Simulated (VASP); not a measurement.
Runs of VASP 6.6.1 on LaSc2F. The structure is that of space group P4/mmm (No. 123), or close to it. The cells are those of the table. The cell was generated, and may not be a known phase.

| task | cell | k mesh | cutoff (eV) | gap on the mesh (eV) | pressure (GPa) |
| --- | --- | --- | --- | --- | --- |
| single point | a = 4.180, b = 4.180, c = 4.815 Å, 4 atoms | 4 × 4 × 4 | 520 | none | (a) |
| single point | a = 4.273, b = 4.273, c = 5.402 Å, 4 atoms | 4 × 4 × 4 | 520 | none | 0.2 |
| single point | a = 4.235, b = 4.235, c = 5.475 Å, 4 atoms | 12 × 12 × 10 | 520 | none | 0.0 |
| relaxation of cell and atoms | relaxed from a = 4.180, b = 4.180, c = 4.815 Å, 4 atoms | 4 × 4 × 4 | 600 | none | -0.1 |

Alike in all rows: level PBE; potentials or basis VASP PAW PBE potentials, release 64 (La, Sc_sv, F); no spin polarisation; smearing gaussian 0.1 eV.

Fill in the values left out.

(a) 9.6.

Caveats: some runs use coarse meshes; spin-orbit coupling is left out, which moves the levels of the heavy elements.

A k mesh can miss the band edges, and the runs leave out spin-orbit coupling on La.

A gap of «none» marks levels without a gap at the run's occupations.

Wall times with 4 atoms in the input: PBE single point (3 runs), 42 s to 6.2 min each; PBE cell relaxation, 2.9 min. They ran on one MPI rank of Intel Xeon Platinum 8488C (Sapphire Rapids). Launch command: `mpirun -np 1 vasp_std > vasp.out`. This isn't a like-for-like benchmark. The hosts were shared with other jobs, which can slow a run.
